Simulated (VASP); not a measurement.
# FeO (Fm-3m) in VASP: single point with PBE0

Aim: the single point of FeO with PBE0.

Everything below comes from runs of VASP 6.6.1. Logs are shortened: lines on timing, memory, paths and dates and some standing lists are left out, and cuts for length are marked.

## (1) The cell of the first run

Symmetry: Fm-3m, No. 225, cubic system. Conventional cell: a = 3.964 Å, b = 3.964 Å, c = 3.964 Å, α = 90.00°, β = 90.00°, γ = 90.00°. Within 2.6 Å of Fe (site symmetry m-3m) lie 6 O at 1.98 Å. Within 2.6 Å of O (site symmetry m-3m) lie 6 Fe at 1.98 Å.

## (2) Single point, PBE0

POSCAR

```
FeO
1.0
    0.0000000000      1.9822290000      1.9822290000
    1.9822290000      0.0000000000      1.9822290000
    1.9822290000      1.9822290000      0.0000000000
Fe O
1 1
Direct
    0.0000000000      0.0000000000      0.0000000000
    0.5000000000      0.5000000000      0.5000000000
```

INCAR.step1

```
SYSTEM = FeO
PREC = Accurate
ENCUT = 520
EDIFF = 1E-5
ISMEAR = -1
SIGMA = 0.1
LREAL = .FALSE.
LASPH = .TRUE.
NELM = 120
ALGO = Normal
ISIF = 2
LWAVE = .TRUE.
LCHARG = .FALSE.
GGA = PE
NBANDS = 14
GGA_COMPAT = .FALSE.
```

INCAR.step2

```
SYSTEM = FeO
PREC = Accurate
ENCUT = 520
EDIFF = 1E-6
ISMEAR = -1
SIGMA = 0.1
LREAL = .FALSE.
LASPH = .TRUE.
NELM = 120
ALGO = Normal
ISIF = 2
LWAVE = .FALSE.
LCHARG = .FALSE.
GGA = PE
LHFCALC = .TRUE.
AEXX = 0.25
PRECFOCK = Normal
ISTART = 1
NBANDS = 14
GGA_COMPAT = .FALSE.
```

KPOINTS

```
Automatic mesh
0
G
  5 5 5
  0 0 0
```

Potentials or basis: VASP PAW PBE potentials, release 64 (Fe, O).

The run is started by

```console
$ cat potpaw_PBE.64/Fe/POTCAR potpaw_PBE.64/O/POTCAR > POTCAR
$ cp INCAR.step1 INCAR
$ mpirun -np 1 vasp_std > vasp.out
$ cp INCAR.step2 INCAR
$ mpirun -np 1 vasp_std > vasp.out
```

OUTCAR:

```text
SYSTEM = FeO
   PREC = Accurate
   ENCUT = 520
   EDIFF = 1E-6
   ISMEAR = -1
   LREAL = .FALSE.
   LASPH = .TRUE.
   NELM = 120
   ISIF = 2
   GGA = PE
   LHFCALC = .TRUE.
   AEXX = 0.25
   PRECFOCK = Normal
   ISTART = 1

 ion  position               nearest neighbor table
   1  0.000  0.000  0.000-   2 1.98   2 1.98   2 1.98   2 1.98   2 1.98   2 1.98
   2  0.500  0.500  0.500-   1 1.98   1 1.98   1 1.98   1 1.98   1 1.98   1 1.98

  LATTYP: Found a face centered cubic cell.
 ALAT       =     3.9644580000

  Lattice vectors:

 A1 = (   0.0000000000,   1.9822290000,   1.9822290000)
 A2 = (   1.9822290000,   0.0000000000,   1.9822290000)
 A3 = (   1.9822290000,   1.9822290000,   0.0000000000)

Analysis of symmetry for initial positions (statically):
=====================================================================
 Subroutine PRICEL returns:
 Original cell was already a primitive cell.

 Routine SETGRP: Setting up the symmetry group for a
 face centered cubic supercell.

 Subroutine GETGRP returns: Found 48 space group operations
 (whereof 48 operations were pure point group operations)
 out of a pool of 48 trial point group operations.

The static configuration has the point symmetry O_h .

Analysis of symmetry for dynamics (positions and initial velocities):
=====================================================================
 Subroutine PRICEL returns:
 Original cell was already a primitive cell.

 Routine SETGRP: Setting up the symmetry group for a
 face centered cubic supercell.

 Subroutine GETGRP returns: Found 48 space group operations
 (whereof 48 operations were pure point group operations)
 out of a pool of 48 trial point group operations.

The dynamic configuration has the point symmetry O_h .

 Subroutine INISYM returns: Found 48 space group operations
 (whereof 48 operations are pure point group operations),
 and found     1 'primitive' translations

----------------------------------------------------------------------------------------

                                     Primitive cell

  volume of cell :      15.5773

  direct lattice vectors                    reciprocal lattice vectors
     0.000000000  1.982229000  1.982229000    -0.252241290  0.252241290  0.252241290
     1.982229000  0.000000000  1.982229000     0.252241290 -0.252241290  0.252241290
     1.982229000  1.982229000  0.000000000     0.252241290  0.252241290 -0.252241290

  length of vectors
     2.803295136  2.803295136  2.803295136     0.436894730  0.436894730  0.436894730

  position of ions in fractional coordinates (direct lattice)
     0.000000000  0.000000000  0.000000000
     0.500000000  0.500000000  0.500000000

  ion indices of the primitive-cell ions
   primitive index   ion index
                 1           1
                 2           2

----------------------------------------------------------------------------------------

 KPOINTS: Automatic mesh

Automatic generation of k-mesh.
 Grid dimensions read from file:
 generate k-points for:    5    5    5

 Generating k-lattice:

  Cartesian coordinates                     Fractional coordinates (reciprocal lattice)
    -0.050448258  0.050448258  0.050448258     0.200000000  0.000000000  0.000000000
     0.050448258 -0.050448258  0.050448258     0.000000000  0.200000000  0.000000000
     0.050448258  0.050448258 -0.050448258     0.000000000  0.000000000  0.200000000

  Length of vectors
     0.087378946  0.087378946  0.087378946

  Shift w.r.t. Gamma in fractional coordinates (k-lattice)
     0.000000000  0.000000000  0.000000000

 Subroutine IBZKPT returns following result:
 ===========================================

 Found     10 irreducible k-points:

 Following reciprocal coordinates:
            Coordinates               Weight
  0.000000  0.000000  0.000000      1.000000
  0.200000  0.000000  0.000000      8.000000
  0.400000  0.000000  0.000000      8.000000
  0.200000  0.200000  0.000000      6.000000
  0.400000  0.200000  0.000000     24.000000
 -0.400000  0.200000  0.000000     24.000000
 -0.200000  0.200000  0.000000     12.000000
  0.400000  0.400000  0.000000      6.000000
 -0.400000  0.400000  0.000000     12.000000
 -0.400000  0.400000  0.200000     24.000000
   k-points           NKPTS =     10   k-points in BZ     NKDIM =    125   number of bands    NBANDS=     14
   number of dos      NEDOS =    301   number of ions     NIONS =      2
   total plane-waves  NPLWV =  13824
   dimension x,y,z NGX =    24 NGY =   24 NGZ =   24
   dimension x,y,z NGXF=    48 NGYF=   48 NGZF=   48
   ions per type =               1   1
   NGX,Y,Z   is equivalent  to a cutoff of  14.23, 14.23, 14.23 a.u.
   NGXF,Y,Z  is equivalent  to a cutoff of  28.47, 28.47, 28.47 a.u.
 SYSTEM =  FeO
   PREC   = accura    normal or accurate (medium, high low for compatibility)
   ISTART =      1    job   : 0-new  1-cont  2-samecut
   ICHARG =      0    charge: 1-file 2-atom 10-const
   ISPIN  =      1    spin polarized calculation?
   LNONCOLLINEAR =      F non collinear calculations
   LSORBIT =      F    spin-orbit coupling
   LASPH  =      T    aspherical Exc in radial PAW
   ENCUT  =  520.0 eV  38.22 Ry    6.18 a.u.   5.21  5.21  5.21*2*pi/ulx,y,z
   NELM   =    120;   NELMIN=  2; NELMDL=  0     # of ELM steps
   EDIFF  = 0.1E-05   stopping-criterion for ELM
   LREAL  =      F    real-space projection
   EDIFFG = 0.1E-04   stopping-criterion for IOM
   NSW    =      0    number of steps for IOM
   IBRION =     -1    ionic relax: 0-MD 1-quasi-New 2-CG
   NFREE  =      0    steps in history (QN), initial steepest desc. (CG)
   ISIF   =      2    stress and relaxation
   ISYM   =      3    0-nonsym 1-usesym 2-fastsym
   POTIM  = 0.5000    time-step for ionic-motion
   TEBEG  =    0.0;   TEEND  =   0.0 temperature during run
   PSTRESS=    0.0 pullay stress
   NELECT =      14.0000    total number of electrons
   NUPDOWN=      -1.0000    fix difference up-down
   EMIN   =  10.00;   EMAX   =-10.00  energy-range for DOS
   EFERMI =   0.00;   METHOD = LEGACY
   ISMEAR =    -1;   SIGMA  =   0.10  broadening in eV -4-tet -1-fermi 0-gaus
   EFERMI_NEDOS =   21; number of points for ismear=-14 and -15
   IALGO  =     38    algorithm
   IMIX   =      1    mixing-type and parameters
     AMIX     =   0.40;   BMIX     =  1.00
     AMIX_MAG =   1.60;   BMIX_MAG =  1.00
  volume/ion in A,a.u.               =       7.79        52.56
  Fermi-wavevector in a.u.,A,eV,Ry     =   1.579866  2.985515 33.959839  2.495978
  Thomas-Fermi vector in A             =   2.680181
   LORBIT       =      0    0 simple, 1 ext, 2 COOP (PROOUT), +10 PAW based schemes
   GGA     = PE    functional components
   LHFCALC =     T    Hartree Fock is set to
   PRECFOCK=normal    Normal, Fast or Accurate (Low or Medium for compatibility)
   ENCUT4O =  -1.0   cutoff for four orbital integrals eV
   NKREDX  =     1    reduce k-point grid by
   NKREDY  =     1    reduce k-point grid by
   NKREDZ  =     1    reduce k-point grid by
   AEXX    =    0.2500 exact exchange contribution
   HFSCREEN=    0.0000 screening length (either q_TF or 0.3 A-1)
   HFSCREENC=   0.0000 screening length for correlation (either q_TF or 0.3 A-1)
   ENCUTFOCK=  -1.0 apply spherical cutoff to Coloumb kernel
   IVDW    =     0    specifies the selected vdW correction
   LEPSILON=     F    determine dielectric tensor
   LRPA    =     F    only Hartree local field effects (RPA)
 non-spin polarized calculation
  energy-cutoff  :      520.00
  volume of cell :       15.58
 maximum number of plane-waves:       432
 NGX is ok and might be reduce to    24

 number of electron      14.0000008 magnetization

 Free energy of the ion-electron system (eV)
  ---------------------------------------------------
  ext. energy  EPLUGINS =         0.00000000
  ---------------------------------------------------
  free energy    TOTEN  =       -21.48496033 eV

  energy without entropy =      -21.48496027  energy(sigma->0) =      -21.48496030

 E-fermi :   7.9668     XC(G=0): -10.6830

 val. band max:        6.1282811100   @ k =   0.4000   0.4000   0.0000
 cond. band min:       9.4414631688   @ k =   0.0000   0.0000   0.0000
 fundamental gap:      3.3131820587
 Fermi energy:         7.9668224005

 k-point     1 :       0.0000    0.0000    0.0000
  band No.  band energies     occupation
      1     -17.1856      2.00000
      2       2.6746      2.00000
      3       2.6746      2.00000
      4       2.6746      2.00000
      5       4.0740      2.00000
      6       4.0743      2.00000
      7       4.0744      2.00000
      8       9.4415      0.00000
      9       9.4420      0.00000
     10      12.4827      0.00000
     11      26.8829      0.00000
     12      30.4846      0.00000
     13      30.4846      0.00000
     14      30.4847      0.00000

 k-point     2 :       0.2000    0.0000    0.0000
  band No.  band energies     occupation
      1     -16.5927      2.00000
      2      -0.1661      2.00000
      3       1.3265      2.00000
      4       1.3266      2.00000
      5       4.7393      2.00000
      6       4.7395      2.00000
      7       4.9771      2.00000
      8      11.0141      0.00000
      9      11.0145      0.00000
     10      14.4689      0.00000
     11      24.0072      0.00000
     12      29.2575      0.00000
     13      29.2576      0.00000
     14      32.3989      0.00000
[... 105 lines left out ...]
      1     -15.2829      2.00000
      2      -1.7876      2.00000
      3      -0.7697      2.00000
      4       0.6131      2.00000
      5       3.8978      2.00000
      6       5.9197      2.00000
      7       6.1266      2.00000
      8      11.4258      0.00000
      9      11.6056      0.00000
     10      19.8393      0.00000
     11      21.3272      0.00000
     12      22.0465      0.00000
     13      28.8710      0.00000
     14      30.5189      0.00000

 k-point    10 :      -0.4000    0.4000    0.2000
  band No.  band energies     occupation
      1     -15.2622      2.00000
      2      -1.9988      2.00000
      3      -0.7496      2.00000
      4      -0.0911      2.00000
      5       4.7972      2.00000
      6       5.7536      2.00000
      7       6.1173      2.00000
      8      11.2067      0.00000
      9      12.4019      0.00000
     10      20.0012      0.00000
     11      21.7760      0.00000
     12      21.9386      0.00000
     13      27.0736      0.00000
     14      32.5858      0.00000

------------------------ aborting loop because EDIFF is reached ----------------------------------------

  FORCE on cell =-STRESS in cart. coord.  units (eV):
  Direction    XX          YY          ZZ          XY          YZ          ZX
  --------------------------------------------------------------------------------------
  -------------------------------------------------------------------------------------
  Total        3.0251013      3.0251013      3.0251013     -0.0000000      0.0000000     -0.0000000
  in kB      311.1422861    311.1422861    311.1422861     -0.0000000      0.0000000     -0.0000000
  external PRESSURE =     311.1422861 kB  Pullay stress =       0.0000000 kB

 VOLUME and BASIS-vectors are now :
 -----------------------------------------------------------------------------
  energy-cutoff  :      520.00
  volume of cell :       15.58
      direct lattice vectors                 reciprocal lattice vectors
     0.000000000  1.982229000  1.982229000    -0.252241290  0.252241290  0.252241290
     1.982229000  0.000000000  1.982229000     0.252241290 -0.252241290  0.252241290
     1.982229000  1.982229000  0.000000000     0.252241290  0.252241290 -0.252241290

 POSITION                                       TOTAL-FORCE (eV/Angst)
 -----------------------------------------------------------------------------------
      0.00000      0.00000      0.00000        -0.000000      0.000000      0.000000
      1.98223      1.98223      1.98223         0.000000     -0.000000     -0.000000
 -----------------------------------------------------------------------------------
    total drift:                                0.000000     -0.000000     -0.000000

  FREE ENERGIE OF THE ION-ELECTRON SYSTEM (eV)
  ---------------------------------------------------
  free  energy   TOTEN  =       -21.4849603267 eV

  energy  without entropy=      -21.4849602742  energy(sigma->0) =      -21.48496030
```

Wall time 4.3 min (1 thread of Intel Xeon 8481C, shared host); peak memory 0.14 GiB.

What came out:

| Item | Value |
| --- | --- |
| Free energy | -21.4850 eV |
| Pressure | 31.1 GPa |
| Band gap on the k mesh | 3.31 eV (least direct gap 4.11 eV) |

Levels at points of the mesh, in eV from the valence-band top:
```csv
k point,band 5,band 6,band 7,band 8,band 9,band 10
"(0.00, 0.00, 0.00)",-2.05,-2.05,-2.05,3.31,3.31,6.35
```

Caveat: the k points lie up to 0.55 Å⁻¹ apart; the PAW data sets were made with another functional, which shifts forces and pressure a little; an odd mesh through Γ misses points on the zone boundary, where band edges can lie; the run has no spin polarisation.
